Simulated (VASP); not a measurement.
Crystal: Al5InAs6.

```
Al In As
1.0
     0.00000    0.00000    6.73278
     0.00000    7.09395    0.00000
    -6.14354   -3.54697    0.00000
Al In As
5 1 6
Direct
  0.50051 0.33333 0.33333
  0.50051 0.00000 0.66667
  0.00051 0.66667 0.66667
  0.00051 0.33333 0.00000
  0.00051 0.00000 0.33333
  0.50051 0.66667 0.00000
  0.87499 0.33333 0.33333
  0.87499 0.00000 0.66667
  0.87499 0.66667 0.00000
  0.37499 0.66667 0.66667
  0.37499 0.33333 0.00000
  0.37499 0.00000 0.33333
```

- Program: VASP 6.6.1
- Task: relaxation of cell and atoms
- Functional: PBE
- Potentials or basis: VASP PAW PBE potentials, release 64 (Al, In_d, As)
- Cutoff: 500 eV
- k mesh: 6 × 6 × 6
- Occupations: gaussian, width 0.1 eV
- Spin: no spin polarisation

At the start: pressure 0.4 GPa; volume 24.45 Å³/atom.

Question: Where does the relaxation end?

Answer: Over 14 steps the energy falls by 32.5 meV/atom and the volume is 24.42 Å³/atom (-0.1 %); space group P31m (No. 157, to 0.1 Å) before and after.

The path:
| step | energy change (eV) | largest force (eV/Å) | pressure (GPa) | volume (Å³) |
| --- | --- | --- | --- | --- |
| 1 | 0.0000 | 1.4750 | 0.43 | 293.43 |
| 2 | -0.2877 | 0.6275 | -0.52 | 296.20 |
| 3 | -0.3505 | 0.2465 | -1.09 | 298.46 |
| 4 | -0.3790 | 0.1706 | 0.57 | 290.53 |
| 5 | -0.3809 | 0.1863 | 0.22 | 292.07 |
| 6 | -0.3884 | 0.0853 | 0.10 | 292.56 |
| 7 | -0.3899 | 0.0476 | 0.03 | 292.88 |
| 8 | -0.3902 | 0.0210 | -0.02 | 293.12 |
| 9 | -0.3902 | 0.0237 | -0.04 | 293.19 |
| 10 | -0.3903 | 0.0185 | 0.01 | 292.99 |
| 11 | -0.3903 | 0.0187 | 0.01 | 292.97 |
| 12 | -0.3904 | 0.0157 | 0.01 | 292.99 |
| 13 | -0.3905 | 0.0206 | 0.00 | 293.03 |
| 14 | -0.3905 | 0.0123 | 0.00 | 293.02 |

Final structure:
```yaml
crystal:
  lattice:
    - [0.00000, 0.00000, 6.73071]
    - [0.00000, 7.09007, 0.00000]
    - [-6.14018, -3.54504, 0.00000]
  atoms:
    - { symbol: Al, position: [0.50079, 0.33333, 0.33333] }
    - { symbol: Al, position: [0.50079, 0.00000, 0.66667] }
    - { symbol: Al, position: [0.00013, 0.66667, 0.66173] }
    - { symbol: Al, position: [0.00013, 0.32840, 0.00000] }
    - { symbol: Al, position: [0.00013, 0.00493, 0.33827] }
    - { symbol: In, position: [0.50135, 0.66667, 0.00000] }
    - { symbol: As, position: [0.87147, 0.33333, 0.33333] }
    - { symbol: As, position: [0.87147, 0.00000, 0.66667] }
    - { symbol: As, position: [0.89798, 0.66667, 0.00000] }
    - { symbol: As, position: [0.36959, 0.66667, 0.64734] }
    - { symbol: As, position: [0.36959, 0.31401, 0.00000] }
    - { symbol: As, position: [0.36959, 0.01932, 0.35266] }
```

The PBE cell relaxation behind this (12 atoms in its input) took 64 min (wall time) on one MPI rank of Intel Xeon Platinum 8275CL (Skylake/Cascade Lake). Launch command: `mpirun -np 1 vasp_std > vasp.out`. The host was shared with other jobs, which can slow a run.
